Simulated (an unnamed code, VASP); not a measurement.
# GaN: VASP beside the unnamed code

```xyz
2
Lattice="2.6956 0.0000 0.0000 0.0000 2.6956 0.0000 0.0000 0.0000 2.6956" Properties=species:S:1:pos:R:3 pbc="T T T"
Ga    0.0000    0.0000    0.0000
N     1.3478    1.3478    1.3478
```

Alike in both runs: task single point; functional PBE-based screened hybrid with a share of 0.05 of exact exchange and HFSCREEN = 0.1; k mesh 4 × 4 × 4; occupations fermi-dirac, width 0.02 eV; no spin polarisation.

```csv
,VASP,unnamed code
version,VASP 6.6.1,unnamed code
potentials or method,"VASP PAW PBE potentials, release 64 (Ga_d, N)",plane waves
plane-wave cutoff (eV),520,420
valence electrons in the cell,18,18
```

The unnamed code gave:

| Property | Result |
| --- | --- |
| pressure (GPa) | 5.7 |

Which values does VASP return?

Pressure (GPa): 6.4.

VASP's potentials were made for PBE, not for PBE-based screened hybrid. The unnamed code's warnings: filled band counts differ across k points, stress exchange threshold loose, stress scf threshold loose.

The k mesh is coarse, so the values compare programs but aren't converged.

Run times:

- unnamed code: 18 s of wall time on 4 threads (processor not recorded), started by `dft run input.yaml --threads 4 --pin off --max-ram 3686MiB --backend cpu --events-out ev --progress --plain --runs-dir out`.

Each run was timed once on a host shared with other jobs, which can slow it. A time includes anything else that the run computed. The unnamed code was a development build. These times show the scale of the cost.
